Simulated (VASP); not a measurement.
A run of VASP 6.6.1 is set up as follows.

File POSCAR:

```
Ta
1.0
   -1.6346851474      1.6346851474      1.6346851474
    1.6346851474     -1.6346851474      1.6346851474
    1.6346851474      1.6346851474     -1.6346851474
Ta
1
Direct
    0.0000000000      0.0000000000      0.0000000000
```

INCAR.step1

```
SYSTEM = Ta
ALGO = Normal
EDIFF = 1E-4
ENCUT = 520
GGA = PE
ISMEAR = -1
LASPH = .True.
LCHARG = .False.
LREAL = .False.
LWAVE = .True.
NBANDS = 12
NELM = 80
PREC = Accurate
SIGMA = 0.08
```

File INCAR.step2:

```
SYSTEM = Ta
ALGO = Normal
EDIFF = 1E-6
ENCUT = 520
ISIF = 2
ISMEAR = -1
ISTART = 1
LASPH = .True.
LCHARG = .False.
LMIXTAU = .True.
LREAL = .False.
LWAVE = .False.
METAGGA = R2SCAN
NBANDS = 12
NELM = 80
PREC = Accurate
SIGMA = 0.08
```

The input KPOINTS:

```
k-points
0
Gamma
  24 24 24
  0 0 0
```

Potentials or basis: VASP PAW PBE potentials, release 64 (Ta_pv).

The run is started by

```console
$ cat potpaw_PBE.64/Ta_pv/POTCAR > POTCAR
$ cp INCAR.step1 INCAR
$ mpirun -np 1 vasp_std > vasp.out
$ cp INCAR.step2 INCAR
$ mpirun -np 1 vasp_std > vasp.out
```

(1) Estimate the pressure.

(2) Estimate the band gap on the k mesh.

Results:

(1) 7.8 GPa.

(2) zero (an odd number of electrons rules out a gap without spin polarisation).

Caveat: the cell stands under pressure; the PAW data sets were made with another functional, which shifts forces and pressure a little; spin-orbit coupling is left out, which moves the levels of the heavy elements.

The r2SCAN single point behind this took 11 min of wall time on one MPI rank of AMD EPYC 7R43 (Zen 3). The host was shared with other jobs.
